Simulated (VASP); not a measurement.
Set up this calculation in VASP 6.6.1, as the native input.

```yaml
Task: single point
Functional: PBEsol
Potentials_or_basis: VASP PAW PBE potentials, release 64 (Si, Se, Mg)
Cutoff: 600 eV
k_mesh: 4 × 4 × 4
Occupations: gaussian, width 0.05 eV
Spin: no spin polarisation
Dipole_correction: no
Further_INCAR_settings: ALGO = Normal; EDIFF = 1e-06; NBANDS = 16
```

The structure of Mg3SiSe lies in POSCAR:

```
Mg3SiSe
1.0
    5.2947155385      0.0000000000      0.0000000000
    0.0000000000      5.2947155385      0.0000000000
    0.0000000000      0.0000000000      5.2947155385
Si Se Mg
1 1 3
Direct
    0.0000000000      0.0000000000      0.0000000000
    0.5000000000      0.5000000000      0.5000000000
    0.5000000000      0.5000000000      0.0000000000
    0.5000000000      0.0000000000      0.5000000000
    0.0000000000      0.5000000000      0.5000000000
```

One way to write it, as run:

INCAR

```
SYSTEM = Mg3SiSe
ALGO = Normal
EDIFF = 1E-6
ENCUT = 600
GGA = PS
GGA_COMPAT = .False.
ISIF = 2
ISMEAR = 0
LASPH = .True.
LCHARG = .False.
LREAL = .False.
LWAVE = .False.
NBANDS = 16
NELM = 120
PREC = Accurate
SIGMA = 0.05
```

KPOINTS

```
k-points
0
Gamma
  4 4 4
  0 0 0
```

Potentials or basis: VASP PAW PBE potentials, release 64 (Si, Se, Mg).

Command:

```bash
$ cat potpaw_PBE.64/Si/POTCAR potpaw_PBE.64/Se/POTCAR potpaw_PBE.64/Mg/POTCAR > POTCAR
$ mpirun -np 1 vasp_std > vasp.out
```

It gave:

The pressure is -6.3 GPa and the band gap on the k mesh is zero (bands 8 and 9 overlap by 0.05 eV).

Caveat: the cell stands under tension; semilocal functionals underestimate gaps, and a narrow one can read as zero; the PAW data sets were made with another functional, which shifts forces and pressure a little.

Run time: 30 s on 1 thread of Intel Xeon 8481C, on a shared host, peak memory 0.26 GiB.
